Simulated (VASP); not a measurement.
Wanted: the native input for a VASP 6.6.1 run.

| Item | Value |
| --- | --- |
| Task | relaxation of cell and atoms |
| Functional | PBE |
| Potentials or basis | VASP PAW PBE potentials, release 64 (Sn_d, Bi_d, O) |
| Cutoff | 600 eV |
| k mesh | 4 × 4 × 4 |
| Occupations | gaussian, width 0.2 eV |
| Spin | no spin polarisation |
| Dipole correction | no |
| Further INCAR settings | ALGO = Normal; EDIFF = 1e-06; IBRION = 2; EDIFFG = -0.08; NSW = 36; ISIF = 3 |

The structure of Sn2Bi3O3 lies in POSCAR:

```
Sn2Bi3O3
1.0
   -2.9474144900      2.9474144900      5.5856133700
    2.9474144900     -2.9474144900      5.5856133700
    2.9474144900      2.9474144900     -5.5856133700
Sn Bi O
2 3 3
Direct
    0.3521022000      0.3521022000      0.0000000000
    0.6478978000      0.6478978000      0.0000000000
    0.7500000000      0.2500000000      0.5000000000
    0.2500000000      0.7500000000      0.5000000000
    0.0000000000      0.0000000000      0.0000000000
    0.8183761700      0.8183761700      0.0000000000
    0.1816238300      0.1816238300      0.0000000000
    0.5000000000      0.5000000000      0.0000000000
```

The cell was generated, and may not be a known phase.

One way to write it, as run:

INCAR

```
SYSTEM = Sn2Bi3O3
PREC = Accurate
ENCUT = 600
EDIFF = 1E-6
ISMEAR = 0
SIGMA = 0.2
LREAL = .False.
LASPH = .True.
NELM = 60
ALGO = Normal
ISIF = 3
LWAVE = .False.
LCHARG = .False.
GGA = PE
IBRION = 2
NSW = 36
EDIFFG = -0.08
```

KPOINTS

```
Automatic mesh
0
Gamma
  4 4 4
  0 0 0
```

Potentials or basis: VASP PAW PBE potentials, release 64 (Sn_d, Bi_d, O).

Command:

```console
$ cat potpaw_PBE.64/Sn_d/POTCAR potpaw_PBE.64/Bi_d/POTCAR potpaw_PBE.64/O/POTCAR > POTCAR
$ mpirun -np 1 vasp_std > vasp.out
```

Results of the run:

- Relaxed volume: 25.41 Å³/atom
- Relaxed cell: a = 7.841 Å, b = 7.841 Å, c = 7.841 Å, α = 139.27°, β = 139.27°, γ = 58.96°
- Space group after relaxing (to 0.1 Å): I4/mmm (No. 139)
- Energy gained by relaxing: 746.9 meV/atom
- Ionic steps: 20
- Pressure after relaxing: -0.1 GPa
- Largest force after relaxing: 0.018 eV/Å
- Band gap on the k mesh: zero (an odd number of electrons rules out a gap without spin polarisation)

Caveat: spin-orbit coupling is left out, which moves the levels of the heavy elements.

Wall time 40 min on 1 thread of AMD EPYC 9R45 96-Core Processor (Zen 5) (shared host), peak memory 0.53 GiB.
